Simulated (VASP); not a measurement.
# TiO2 (I4_1/amd) in VASP: notebook

Runs on TiO2. Level: PBE+U. Tasks: single point.

All numbers are computed with VASP 6.6.1; they aren't measurements. Logs are shortened: lines on timing, memory, paths and dates and some standing lists are left out, and cuts for length are marked.

## (1) The cell of the first run

It takes space group I4_1/amd (No. 141, tetragonal). The conventional cell has a = 3.817 Å, b = 3.817 Å, c = 9.780 Å, α = 90.00°, β = 90.00°, γ = 90.00°. Ti (site symmetry -4m2) has 6 O at 1.86 to 2.00 Å within 2.5 Å. O (site symmetry 2mm) has 3 Ti at 1.86 to 2.00 Å and 2 O at 2.29 Å within 2.5 Å.

## (2) Single point, PBE+U

Input file INCAR:

```
SYSTEM = TiO2
PREC = Accurate ; ENCUT = 520
EDIFF = 1E-6 ; ISMEAR = 0
SIGMA = 0.05 ; LREAL = .FALSE.
LASPH = .TRUE. ; NELM = 150
ALGO = Normal ; ISIF = 2
LWAVE = .FALSE. ; LCHARG = .FALSE.
LMAXMIX = 4 ; LDAU = .TRUE.
LDAUTYPE = 2 ; LDAUL = 2 -1
LDAUU = 4 0 ; LDAUJ = 0 0
LDAUPRINT = 1 ; GGA = PE
NBANDS = 33
```

Input file KPOINTS:

```
regular mesh
0
G
  8 8 8
  0 0 0
```

Input file POSCAR:

```
TiO2
1.0
   -1.9086496194      1.9086496194      4.8899050332
    1.9086496194     -1.9086496194      4.8899050332
    1.9086496194      1.9086496194     -4.8899050332
Ti O
2 4
Direct
    0.0000000000      0.0000000000      0.0000000000
    0.7500000000      0.2500000000      0.5000000000
    0.1898900642      0.1898900642      0.0000000000
    0.9398900642      0.4398900642      0.5000000000
    0.5601099358      0.0601099358      0.5000000000
    0.8101099358      0.8101099358      0.0000000000
```

Potentials or basis: VASP PAW PBE potentials, release 64 (Ti_sv, O).

Started as:

```sh
> cat potpaw_PBE.64/Ti_sv/POTCAR potpaw_PBE.64/O/POTCAR > POTCAR
> mpirun -np 1 vasp_std > vasp.out
```

OUTCAR:

```text
SYSTEM = TiO2
   PREC = Accurate
   ENCUT = 520
   EDIFF = 1E-6
   ISMEAR = 0
   LREAL = .FALSE.
   LASPH = .TRUE.
   NELM = 150
   ISIF = 2
   GGA = PE

 ion  position               nearest neighbor table
   1  0.000  0.000  0.000-   3 1.86   6 1.86   4 2.00   5 2.00   5 2.00   4 2.00
   2  0.750  0.250  0.500-   4 1.86   5 1.86   6 2.00   3 2.00   6 2.00   3 2.00
   3  0.190  0.190  0.000-   1 1.86   2 2.00   2 2.00
   4  0.940  0.440  0.500-   2 1.86   1 2.00   1 2.00
   5  0.560  0.060  0.500-   2 1.86   1 2.00   1 2.00
   6  0.810  0.810  0.000-   1 1.86   2 2.00   2 2.00

  LATTYP: Found a body centered tetragonal cell.
 ALAT       =     3.8172992388
 C/A-ratio  =     2.5619710310

  Lattice vectors:

 A1 = (  -1.9086496194,   1.9086496194,   4.8899050332)
 A2 = (   1.9086496194,  -1.9086496194,   4.8899050332)
 A3 = (   1.9086496194,   1.9086496194,  -4.8899050332)

Analysis of symmetry for initial positions (statically):
=====================================================================
 Subroutine PRICEL returns:
 Original cell was already a primitive cell.

 Routine SETGRP: Setting up the symmetry group for a
 body centered tetragonal supercell.

 Subroutine GETGRP returns: Found 16 space group operations
 (whereof  8 operations were pure point group operations)
 out of a pool of 16 trial point group operations.

The static configuration has the point symmetry D_2d.
 The point group associated with its full space group is D_4h.

Analysis of symmetry for dynamics (positions and initial velocities):
=====================================================================
 Subroutine PRICEL returns:
 Original cell was already a primitive cell.

 Routine SETGRP: Setting up the symmetry group for a
 body centered tetragonal supercell.

 Subroutine GETGRP returns: Found 16 space group operations
 (whereof  8 operations were pure point group operations)
 out of a pool of 16 trial point group operations.

The dynamic configuration has the point symmetry D_2d.
 The point group associated with its full space group is D_4h.

 Subroutine INISYM returns: Found 16 space group operations
 (whereof  8 operations are pure point group operations),
 and found     1 'primitive' translations

----------------------------------------------------------------------------------------

                                     Primitive cell

  volume of cell :      71.2546

  direct lattice vectors                    reciprocal lattice vectors
    -1.908649619  1.908649619  4.889905033     0.000000000  0.261965316  0.102251475
     1.908649619 -1.908649619  4.889905033     0.261965316  0.000000000  0.102251475
     1.908649619  1.908649619 -4.889905033     0.261965316  0.261965316  0.000000000

  length of vectors
     5.585432658  5.585432658  5.585432658     0.281213781  0.281213781  0.370474902

  position of ions in fractional coordinates (direct lattice)
     0.000000000  0.000000000  0.000000000
     0.750000000  0.250000000  0.500000000
     0.189890064  0.189890064  0.000000000
     0.939890064  0.439890064  0.500000000
     0.560109936  0.060109936  0.500000000
     0.810109936  0.810109936  0.000000000

  ion indices of the primitive-cell ions
   primitive index   ion index
                 1           1
                 2           2
                 3           3
                 4           4
                 5           5
                 6           6

----------------------------------------------------------------------------------------

 KPOINTS: regular mesh

Automatic generation of k-mesh.
 Grid dimensions read from file:
 generate k-points for:    8    8    8

 Generating k-lattice:

  Cartesian coordinates                     Fractional coordinates (reciprocal lattice)
     0.000000000  0.032745664  0.012781434     0.125000000  0.000000000 -0.000000000
     0.032745664  0.000000000  0.012781434     0.000000000  0.125000000 -0.000000000
     0.032745664  0.032745664  0.000000000     0.000000000  0.000000000  0.125000000

  Length of vectors
[... 61 lines left out ...]
   ISIF   =      2    stress and relaxation
   ISYM   =      2    0-nonsym 1-usesym 2-fastsym
   POTIM  = 0.5000    time-step for ionic-motion
   TEBEG  =    0.0;   TEEND  =   0.0 temperature during run
   PSTRESS=    0.0 pullay stress
   NELECT =      48.0000    total number of electrons
   NUPDOWN=      -1.0000    fix difference up-down
   EMIN   =  10.00;   EMAX   =-10.00  energy-range for DOS
   EFERMI =   0.00;   METHOD = LEGACY
   ISMEAR =     0;   SIGMA  =   0.05  broadening in eV -4-tet -1-fermi 0-gaus
   EFERMI_NEDOS =   21; number of points for ismear=-14 and -15
   IALGO  =     38    algorithm
   IMIX   =      4    mixing-type and parameters
     AMIX     =   0.40;   BMIX     =  1.00
     AMIX_MAG =   1.60;   BMIX_MAG =  1.00
  volume/ion in A,a.u.               =      11.88        80.14
  Fermi-wavevector in a.u.,A,eV,Ry     =   1.435107  2.711959 28.021637  2.059532
  Thomas-Fermi vector in A             =   2.554442
   LORBIT       =      0    0 simple, 1 ext, 2 COOP (PROOUT), +10 PAW based schemes
 LDA+U is selected, type is set to LDAUTYPE =  2
   angular momentum for each species LDAUL =     2   -1
   U (eV)           for each species LDAUU =   4.0  0.0
   J (eV)           for each species LDAUJ =   0.0  0.0
   GGA     = PE    functional components
   LHFCALC =     F    Hartree Fock is set to
   AEXX    =    0.0000 exact exchange contribution
   IVDW    =     0    specifies the selected vdW correction
   LEPSILON=     F    determine dielectric tensor
   LRPA    =     F    only Hartree local field effects (RPA)
 non-spin polarized calculation
 Gauss-broadening in eV      SIGMA  =   0.05
  energy-cutoff  :      520.00
  volume of cell :       71.25
 maximum number of plane-waves:      1934
 NGX is ok and might be reduce to    42

atom =   1  type =  1  l = 2

 onsite density matrix

spin component  1

  0.0812  0.0000  0.0000 -0.0000  0.0000
  0.0000  0.1146  0.0000  0.0000 -0.0000
  0.0000  0.0000  0.2950  0.0000 -0.0000
 -0.0000  0.0000  0.0000  0.1146 -0.0000
  0.0000 -0.0000 -0.0000 -0.0000  0.2206

spin component  2

  0.0812  0.0000  0.0000 -0.0000  0.0000
  0.0000  0.1146  0.0000  0.0000 -0.0000
  0.0000  0.0000  0.2950  0.0000 -0.0000
 -0.0000  0.0000  0.0000  0.1146 -0.0000
  0.0000 -0.0000 -0.0000 -0.0000  0.2206

 occupancies and eigenvectors

  o =  0.0812  v =  1.0000  0.0000  0.0000  0.0000  0.0000  0.0000  0.0000  0.0000  0.0000  0.0000      0.0000  0.0000  0.0000  0.0000  0.0000  0.0000  0.0000  0.0000  0.0000  0.0000
  o =  0.0812  v =  0.0000  0.0000  0.0000  0.0000  0.0000  1.0000  0.0000  0.0000  0.0000  0.0000      0.0000  0.0000  0.0000  0.0000  0.0000  0.0000  0.0000  0.0000  0.0000  0.0000
  o =  0.1146  v =  0.0000 -0.1115 -0.0000  0.9938  0.0000  0.0000  0.0000  0.0000  0.0000  0.0000      0.0000  0.0000  0.0000  0.0000  0.0000  0.0000  0.0000  0.0000  0.0000  0.0000
  o =  0.1146  v =  0.0000  0.0000  0.0000  0.0000  0.0000  0.0000 -0.1115 -0.0000  0.9938  0.0000      0.0000  0.0000  0.0000  0.0000  0.0000  0.0000  0.0000  0.0000  0.0000  0.0000
  o =  0.1146  v =  0.0000  0.9938 -0.0000  0.1115  0.0000  0.0000  0.0000  0.0000  0.0000  0.0000      0.0000  0.0000  0.0000  0.0000  0.0000  0.0000  0.0000  0.0000  0.0000  0.0000
  o =  0.1146  v =  0.0000  0.0000  0.0000  0.0000  0.0000  0.0000  0.9938 -0.0000  0.1115  0.0000      0.0000  0.0000  0.0000  0.0000  0.0000  0.0000  0.0000  0.0000  0.0000  0.0000
  o =  0.2206  v =  0.0000  0.0000  0.0000  0.0000 -1.0000  0.0000  0.0000  0.0000  0.0000  0.0000      0.0000  0.0000  0.0000  0.0000  0.0000  0.0000  0.0000  0.0000  0.0000  0.0000
  o =  0.2206  v =  0.0000  0.0000  0.0000  0.0000  0.0000  0.0000  0.0000  0.0000  0.0000 -1.0000      0.0000  0.0000  0.0000  0.0000  0.0000  0.0000  0.0000  0.0000  0.0000  0.0000
  o =  0.2950  v =  0.0000  0.0000  0.0000  0.0000  0.0000  0.0000  0.0000  1.0000 -0.0000  0.0000      0.0000  0.0000  0.0000  0.0000  0.0000  0.0000  0.0000  0.0000  0.0000  0.0000
  o =  0.2950  v =  0.0000  0.0000  1.0000 -0.0000  0.0000  0.0000  0.0000  0.0000  0.0000  0.0000      0.0000  0.0000  0.0000  0.0000  0.0000  0.0000  0.0000  0.0000  0.0000  0.0000

atom =   2  type =  1  l = 2

 onsite density matrix

spin component  1

  0.0812 -0.0000  0.0000 -0.0000 -0.0000
 -0.0000  0.1146  0.0000  0.0000 -0.0000
  0.0000  0.0000  0.2950 -0.0000  0.0000
 -0.0000  0.0000 -0.0000  0.1146 -0.0000
 -0.0000 -0.0000  0.0000 -0.0000  0.2206

spin component  2

  0.0812 -0.0000  0.0000 -0.0000 -0.0000
 -0.0000  0.1146  0.0000  0.0000 -0.0000
  0.0000  0.0000  0.2950 -0.0000  0.0000
 -0.0000  0.0000 -0.0000  0.1146 -0.0000
 -0.0000 -0.0000  0.0000 -0.0000  0.2206

 occupancies and eigenvectors

  o =  0.0812  v =  1.0000  0.0000  0.0000  0.0000  0.0000  0.0000  0.0000  0.0000  0.0000  0.0000      0.0000  0.0000  0.0000  0.0000  0.0000  0.0000  0.0000  0.0000  0.0000  0.0000
  o =  0.0812  v =  0.0000  0.0000  0.0000  0.0000  0.0000  1.0000  0.0000  0.0000  0.0000  0.0000      0.0000  0.0000  0.0000  0.0000  0.0000  0.0000  0.0000  0.0000  0.0000  0.0000
  o =  0.1146  v =  0.0000 -0.4327  0.0000 -0.9015 -0.0000  0.0000  0.0000  0.0000  0.0000  0.0000      0.0000  0.0000  0.0000  0.0000  0.0000  0.0000  0.0000  0.0000  0.0000  0.0000
  o =  0.1146  v =  0.0000  0.0000  0.0000  0.0000  0.0000  0.0000 -0.4327  0.0000 -0.9015 -0.0000      0.0000  0.0000  0.0000  0.0000  0.0000  0.0000  0.0000  0.0000  0.0000  0.0000
  o =  0.1146  v =  0.0000 -0.9015  0.0000  0.4327 -0.0000  0.0000  0.0000  0.0000  0.0000  0.0000      0.0000  0.0000  0.0000  0.0000  0.0000  0.0000  0.0000  0.0000  0.0000  0.0000
  o =  0.1146  v =  0.0000  0.0000  0.0000  0.0000  0.0000  0.0000 -0.9015  0.0000  0.4327 -0.0000      0.0000  0.0000  0.0000  0.0000  0.0000  0.0000  0.0000  0.0000  0.0000  0.0000
  o =  0.2206  v =  0.0000 -0.0000 -0.0000 -0.0000  1.0000  0.0000  0.0000  0.0000  0.0000  0.0000      0.0000  0.0000  0.0000  0.0000  0.0000  0.0000  0.0000  0.0000  0.0000  0.0000
  o =  0.2206  v =  0.0000  0.0000  0.0000  0.0000  0.0000  0.0000 -0.0000 -0.0000 -0.0000  1.0000      0.0000  0.0000  0.0000  0.0000  0.0000  0.0000  0.0000  0.0000  0.0000  0.0000
  o =  0.2950  v =  0.0000  0.0000  0.0000  0.0000  0.0000  0.0000 -0.0000 -1.0000  0.0000 -0.0000      0.0000  0.0000  0.0000  0.0000  0.0000  0.0000  0.0000  0.0000  0.0000  0.0000
  o =  0.2950  v =  0.0000 -0.0000 -1.0000  0.0000 -0.0000  0.0000  0.0000  0.0000  0.0000  0.0000      0.0000  0.0000  0.0000  0.0000  0.0000  0.0000  0.0000  0.0000  0.0000  0.0000

 number of electron      48.0000002 magnetization

 Free energy of the ion-electron system (eV)
  ---------------------------------------------------
  ext. energy  EPLUGINS =         0.00000000
  ---------------------------------------------------
  free energy    TOTEN  =       -47.51429587 eV

  energy without entropy =      -47.51429587  energy(sigma->0) =      -47.51429587

 E-fermi :   3.6327     XC(G=0): -10.4268

 val. band max:        3.3871906415   @ k =   0.5000   0.5000   0.5000
 cond. band min:       6.1607746171   @ k =   0.0000   0.0000   0.0000
 fundamental gap:      2.7735839757
 Fermi energy:         3.6327052672

 k-point     1 :       0.0000    0.0000    0.0000
  band No.  band energies     occupation
      1     -54.0052      2.00000
      2     -53.9551      2.00000
      3     -30.4767      2.00000
      4     -30.1841      2.00000
      5     -30.1841      2.00000
      6     -30.1221      2.00000
[... 853 lines left out ...]
     32       9.5081      0.00000
     33      10.0859      0.00000

 [... further k-points ...]

------------------------ aborting loop because EDIFF is reached ----------------------------------------

  FORCE on cell =-STRESS in cart. coord.  units (eV):
  Direction    XX          YY          ZZ          XY          YZ          ZX
  --------------------------------------------------------------------------------------
  -------------------------------------------------------------------------------------
  Total        2.5659211      2.5659211     17.2322374      0.0000000      0.0000000      0.0000000
  in kB       57.6953800     57.6953800    387.4711887      0.0000000      0.0000000      0.0000000
  external PRESSURE =     167.6206496 kB  Pullay stress =       0.0000000 kB

 VOLUME and BASIS-vectors are now :
 -----------------------------------------------------------------------------
  energy-cutoff  :      520.00
  volume of cell :       71.25
      direct lattice vectors                 reciprocal lattice vectors
    -1.908649619  1.908649619  4.889905033     0.000000000  0.261965316  0.102251475
     1.908649619 -1.908649619  4.889905033     0.261965316  0.000000000  0.102251475
     1.908649619  1.908649619 -4.889905033     0.261965316  0.261965316  0.000000000

 POSITION                                       TOTAL-FORCE (eV/Angst)
 -----------------------------------------------------------------------------------
      0.00000      0.00000      0.00000         0.000000      0.000000      0.000000
      0.00000      1.90865      2.44495         0.000000      0.000000     -0.000000
      0.00000      0.00000      1.85709         0.000000     -0.000000      3.517005
      0.00000      1.90865      4.30204        -0.000000      0.000000      3.517005
      0.00000      1.90865      0.58786        -0.000000      0.000000     -3.517005
      0.00000      0.00000      7.92272         0.000000     -0.000000     -3.517005
 -----------------------------------------------------------------------------------
    total drift:                                0.000000     -0.000000     -0.000000

  FREE ENERGIE OF THE ION-ELECTRON SYSTEM (eV)
  ---------------------------------------------------
  free  energy   TOTEN  =       -47.5142958723 eV

  energy  without entropy=      -47.5142958723  energy(sigma->0) =      -47.51429587
```

Wall time 8.7 min (1 thread of AMD EPYC 7R13, shared host); peak memory 0.32 GiB.

Results:

* Free energy: -47.5143 eV
* Pressure: 16.8 GPa
* Largest force: 3.517 eV/Å
* Band gap on the k mesh: 2.77 eV (least direct gap 3.00 eV)

Forces in eV/Å, atoms in the order of the input:
```
Ti   0.000  0.000  0.000
Ti   0.000  0.000  0.000
O    0.000  0.000  3.517
O    0.000  0.000  3.517
O    0.000  0.000 -3.517
O    0.000  0.000 -3.517
```

Levels at points of the mesh, in eV from the valence-band top:
```csv
k point,band 22,band 23,band 24,band 25,band 26,band 27
"(0.00, 0.00, 0.00)",-0.50,-0.43,-0.43,2.77,3.50,4.81
"(0.50, 0.00, 0.00)",-0.93,-0.87,-0.41,3.54,3.89,3.99
"(0.50, 0.50, 0.00)",-1.71,-0.63,-0.63,3.60,3.60,4.06
"(0.50, 0.50, 0.50)",-0.99,0.00,0.00,3.12,3.12,4.33
```

Eigenvalues of the final occupation matrices:
```csv
site,spin,trace,eigenvalues
site 1 d,1,0.83,0.08 0.11 0.11 0.22 0.29
site 1 d,2,0.83,0.08 0.11 0.11 0.22 0.29
site 2 d,1,0.83,0.08 0.11 0.11 0.22 0.29
site 2 d,2,0.83,0.08 0.11 0.11 0.22 0.29
```

Caveat: the stress differs along the axes, from 6 to 39 GPa; forces of over 1 eV/Å act on the atoms, so gaps and moduli don't describe the material at rest. A k mesh can miss the band edges.

[end of part 1 of 2]
